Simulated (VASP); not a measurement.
# AlNi3 (Fm-3m) in VASP: single point with PBE

Aim: the single point of AlNi3 with PBE.

Everything below comes from runs of VASP 6.6.1. Logs are shortened: lines on timing, memory, paths and dates and some standing lists are left out, and cuts for length are marked.

## 1. The cell of the first run

The structure is cubic, space group Fm-3m (No. 225). The conventional cell has a = 5.604 Å, b = 5.604 Å, c = 5.604 Å, α = 90.00°, β = 90.00°, γ = 90.00°. Within 3.2 Å of Ni (site symmetry -43m) lie 4 Al at 2.43 Å and 10 Ni at 2.43 to 2.80 Å. Within 3.2 Å of Ni (site symmetry m-3m) lie 8 Ni at 2.43 Å and 6 Al at 2.80 Å. Al (site symmetry m-3m) has 14 Ni at 2.43 to 2.80 Å within 3.2 Å.

## 2. Single point, PBE, collinear spin, ferromagnetic start

INCAR

```
PREC = Accurate ; ENCUT = 520
EDIFF = 1E-6 ; ISMEAR = -1
SIGMA = 0.05 ; LREAL = F
LASPH = T ; NELM = 150
ALGO = Normal ; ISIF = 2
LWAVE = F ; LCHARG = F
ISPIN = 2 ; MAGMOM = 1 1 1 0
LORBIT = 11 ; LMAXMIX = 4
GGA = PE ; NBANDS = 28
```

KPOINTS

```
Automatic mesh
0
Gamma
  8 8 8
```

POSCAR

```
AlNi3
1.0
    0.0000000000      2.8018887551      2.8018887551
    2.8018887551      0.0000000000      2.8018887551
    2.8018887551      2.8018887551      0.0000000000
Ni Al
3 1
Direct
    0.7500000000      0.7500000000      0.7500000000
    0.0000000000      0.0000000000      0.0000000000
    0.2500000000      0.2500000000      0.2500000000
    0.5000000000      0.5000000000      0.5000000000
```

Potentials or basis: VASP PAW PBE potentials, release 64 (Ni, Al).

Launch:

```sh
$ cat potpaw_PBE.64/Ni/POTCAR potpaw_PBE.64/Al/POTCAR > POTCAR
$ mpirun -np 1 vasp_std > vasp.out
```

OUTCAR:

```text
PREC = Accurate
   ENCUT = 520
   EDIFF = 1E-6
   ISMEAR = -1
   LREAL = F
   LASPH = T
   NELM = 150
   ISIF = 2
   ISPIN = 2
   LORBIT = 11
   GGA = PE

 ion  position               nearest neighbor table
   1  0.750  0.750  0.750-   4 2.43   2 2.43   4 2.43   2 2.43   4 2.43   4 2.43   2 2.43   2 2.43
                             3 2.80   3 2.80   3 2.80   3 2.80   3 2.80   3 2.80
   2  0.000  0.000  0.000-   1 2.43   3 2.43   1 2.43   1 2.43   3 2.43   1 2.43   3 2.43   3 2.43
                             4 2.80   4 2.80   4 2.80   4 2.80   4 2.80   4 2.80
   3  0.250  0.250  0.250-   2 2.43   4 2.43   2 2.43   2 2.43   4 2.43   2 2.43   4 2.43   4 2.43
                             1 2.80   1 2.80   1 2.80   1 2.80   1 2.80   1 2.80
   4  0.500  0.500  0.500-   3 2.43   1 2.43   3 2.43   1 2.43   3 2.43   3 2.43   1 2.43   1 2.43
                             2 2.80   2 2.80   2 2.80   2 2.80   2 2.80   2 2.80

  LATTYP: Found a face centered cubic cell.
 ALAT       =     5.6037775102

  Lattice vectors:

 A1 = (   0.0000000000,   2.8018887551,   2.8018887551)
 A2 = (   2.8018887551,   0.0000000000,   2.8018887551)
 A3 = (   2.8018887551,   2.8018887551,   0.0000000000)

Analysis of symmetry for initial positions (statically):
=====================================================================
 Subroutine PRICEL returns:
 Original cell was already a primitive cell.

 Routine SETGRP: Setting up the symmetry group for a
 face centered cubic supercell.

 Subroutine GETGRP returns: Found 48 space group operations
 (whereof 48 operations were pure point group operations)
 out of a pool of 48 trial point group operations.

The static configuration has the point symmetry O_h .

Analysis of symmetry for dynamics (positions and initial velocities):
=====================================================================
 Subroutine PRICEL returns:
 Original cell was already a primitive cell.

 Routine SETGRP: Setting up the symmetry group for a
 face centered cubic supercell.

 Subroutine GETGRP returns: Found 48 space group operations
 (whereof 48 operations were pure point group operations)
 out of a pool of 48 trial point group operations.

The dynamic configuration has the point symmetry O_h .

Analysis of structural, dynamic, and magnetic symmetry:
=====================================================================
 Subroutine PRICEL returns:
 Original cell was already a primitive cell.

 Routine SETGRP: Setting up the symmetry group for a
 face centered cubic supercell.

 Subroutine GETGRP returns: Found 48 space group operations
 (whereof 48 operations were pure point group operations)
 out of a pool of 48 trial point group operations.

The overall configuration has the point symmetry O_h .

[... 133 lines left out ...]
 spin polarized calculation
  energy-cutoff  :      520.00
  volume of cell :       43.99
 maximum number of plane-waves:      1243
 NGX is ok and might be reduce to    30

 number of electron      33.0000016 magnetization       0.0003915

 number of electron      33.0000016 magnetization      -0.0003509

 Free energy of the ion-electron system (eV)
  ---------------------------------------------------
  ext. energy  EPLUGINS =         0.00000000
  ---------------------------------------------------
  free energy    TOTEN  =       -21.67229470 eV

  energy without entropy =      -21.65321284  energy(sigma->0) =      -21.66275377

 E-fermi :   9.9550     XC(G=0): -12.8134

 val. band max:        9.9536295366   @ k =  -0.2500   0.5000   0.2500
 cond. band min:       9.9751530766   @ k =  -0.3750   0.1250   0.0000
 fundamental gap:      0.0215235400
 Fermi energy:         9.9549921708

 spin component 1

 k-point     1 :       0.0000    0.0000    0.0000
  band No.  band energies     occupation
      1      -0.2337      1.00000
      2       6.3629      1.00000
      3       6.3629      1.00000
      4       6.4855      1.00000
      5       6.4855      1.00000
      6       6.4855      1.00000
[... 733 lines left out ...]
     27      25.0854      0.00000
     28      27.8772      0.00000

 [... further k-points ...]

 spin component 2

 k-point     1 :       0.0000    0.0000    0.0000
  band No.  band energies     occupation
      1      -0.2338      1.00000
      2       6.3628      1.00000
      3       6.3628      1.00000
      4       6.4854      1.00000
      5       6.4854      1.00000
      6       6.4854      1.00000
[... 733 lines left out ...]
     27      25.0854      0.00000
     28      27.8771      0.00000

 [... further k-points ...]

------------------------ aborting loop because EDIFF is reached ----------------------------------------

  FORCE on cell =-STRESS in cart. coord.  units (eV):
  Direction    XX          YY          ZZ          XY          YZ          ZX
  --------------------------------------------------------------------------------------
  -------------------------------------------------------------------------------------
  Total        1.9347916      1.9347916      1.9347916      0.0000000     -0.0000000     -0.0000000
  in kB       70.4631608     70.4631608     70.4631608      0.0000000     -0.0000000     -0.0000000
  external PRESSURE =      70.4631608 kB  Pullay stress =       0.0000000 kB

 VOLUME and BASIS-vectors are now :
 -----------------------------------------------------------------------------
  energy-cutoff  :      520.00
  volume of cell :       43.99
      direct lattice vectors                 reciprocal lattice vectors
     0.000000000  2.801888755  2.801888755    -0.178451053  0.178451053  0.178451053
     2.801888755  0.000000000  2.801888755     0.178451053 -0.178451053  0.178451053
     2.801888755  2.801888755  0.000000000     0.178451053  0.178451053 -0.178451053

 POSITION                                       TOTAL-FORCE (eV/Angst)
 -----------------------------------------------------------------------------------
      4.20283      4.20283      4.20283        -0.000000      0.000000      0.000000
      0.00000      0.00000      0.00000         0.000000     -0.000000      0.000000
      1.40094      1.40094      1.40094         0.000000      0.000000     -0.000000
      2.80189      2.80189      2.80189         0.000000     -0.000000      0.000000
 -----------------------------------------------------------------------------------
    total drift:                                0.000000     -0.000000      0.000000

  FREE ENERGIE OF THE ION-ELECTRON SYSTEM (eV)
  ---------------------------------------------------
  free  energy   TOTEN  =       -21.6722947047 eV

  energy  without entropy=      -21.6532128370  energy(sigma->0) =      -21.66275377

 total charge

# of ion       s       p       d       tot
------------------------------------------
    1        0.484   0.528   8.445   9.458
    2        0.489   0.507   8.408   9.404
    3        0.484   0.528   8.445   9.458
    4        0.407   0.417   0.000   0.824
--------------------------------------------------
tot          1.864   1.981  25.298  29.143

 magnetization (x)

# of ion       s       p       d       tot
------------------------------------------
    1        0.000   0.000   0.000   0.000
    2       -0.000  -0.000  -0.000  -0.000
    3        0.000   0.000   0.000   0.000
    4        0.000   0.000   0.000   0.000
--------------------------------------------------
tot          0.000   0.000  -0.000  -0.000
```

stdout:

```text
POSCAR found type information on POSCAR NiAl
 POSCAR found :  2 types and       4 ions
 scaLAPACK will be used
 LDA part: xc-table for (Slater+PW92), standard interpolation
 POSCAR, INCAR and KPOINTS ok, starting setup
 FFT: planning ... GRIDC
 FFT: planning ... GRID_SOFT
 FFT: planning ... GRID
 WAVECAR not read
 entering main loop
```

Run time: 2 min. Hardware: 1 thread of Intel Xeon Platinum 8259CL at 2.50GHz (Skylake/Cascade Lake), shared host; peak memory 0.22 GiB.

Results:

```
Free energy                                           : -21.6723 eV
Pressure                                              : 7.0 GPa
Net moment                                            : 0.00 μB per cell
Valence electrons inside the program's atomic spheres : Ni 9.46, 9.40 (each value once); Al 0.82
```

Levels at points of the mesh, in eV from the Fermi level:
Spin up:
```
           k point  band 12  band 13  band 14  band 15  band 16  band 17  band 18  band 19  band 20  band 21
(0.00, 0.00, 0.00)    -0.90    -0.55    -0.55    -0.52    -0.52     5.47     5.47     5.47     5.91     5.91
(0.50, 0.00, 0.00)    -1.71    -0.64    -0.64    -0.47    -0.47    -0.14     4.35     4.35     4.80     4.80
(0.50, 0.50, 0.00)    -1.17    -1.05    -0.74    -0.58    -0.37    -0.34    -0.34    -0.03     4.29     4.68
```
Spin down:
| k point | band 14 | band 15 | band 16 | band 17 | band 18 | band 19 |
| --- | --- | --- | --- | --- | --- | --- |
| (0.00, 0.00, 0.00) | -0.55 | -0.52 | -0.52 | 5.47 | 5.47 | 5.47 |
| (0.50, 0.00, 0.00) | -0.64 | -0.47 | -0.47 | -0.14 | 4.35 | 4.35 |
| (0.50, 0.50, 0.00) | -0.74 | -0.58 | -0.37 | -0.34 | -0.34 | -0.03 |

Caveat: the cell stands under pressure; the moments typed at the start vanished in this run.
